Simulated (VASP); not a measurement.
Set up this calculation in VASP 6.6.1, as the native input.

| Quantity | Value |
| --- | --- |
| Task | relaxation of cell and atoms |
| Functional | PBE |
| Potentials or basis | VASP PAW PBE potentials, release 64 (Rh_pv) |
| Cutoff | 500 eV |
| k mesh | 17 × 17 × 15 |
| Occupations | fermi-dirac, width 0.1 eV |
| Spin | no spin polarisation |
| Dipole correction | no |
| Further INCAR settings | ALGO = Normal; EDIFF = 1e-07; IBRION = 2; EDIFFG = -0.005; NSW = 60; ISIF = 3 |

The structure of Rh lies in POSCAR:

```
Rh
1.0
    2.6182858544      0.0000000000      0.0000000000
   -1.3091429272      2.2675020643      0.0000000000
    0.0000000000      0.0000000000      2.4611887032
Rh
1
Direct
    0.0000000000      0.0000000000      0.0000000000
```

This isn't the form of Rh at room conditions, which is fcc.

These files were run (other wordings do the same):

INCAR

```
PREC = Accurate ; ENCUT = 500
EDIFF = 1E-7 ; ISMEAR = -1
SIGMA = 0.1 ; LREAL = F
LASPH = T ; NELM = 120
ALGO = Normal ; ISIF = 3
LWAVE = F ; LCHARG = F
GGA = PE ; IBRION = 2
NSW = 60 ; EDIFFG = -0.005
GGA_COMPAT = F ; NELMIN = 4
```

KPOINTS

```
regular mesh
0
Gamma
  17 17 15
```

Potentials or basis: VASP PAW PBE potentials, release 64 (Rh_pv).

Run with:

```bash
$ cat potpaw_PBE.64/Rh_pv/POTCAR > POTCAR
$ mpirun -np 1 vasp_std > vasp.out
```

It gave:

* Relaxed volume: 15.36 Å³/atom
* Relaxed cell: a = 2.639 Å, b = 2.639 Å, c = 2.546 Å, α = 90.00°, β = 90.00°, γ = 120.00°
* Space group after relaxing (to 0.1 Å): P6/mmm (No. 191)
* Energy gained by relaxing: 33.0 meV/atom
* Ionic steps: 9
* Pressure after relaxing: 0.0 GPa
* Band gap on the k mesh: zero (an odd number of electrons rules out a gap without spin polarisation)

Run time: 2.5 min on 1 thread of Intel(R) Xeon(R) Processor (Emerald Rapids) (shared host), peak memory 0.17 GiB.
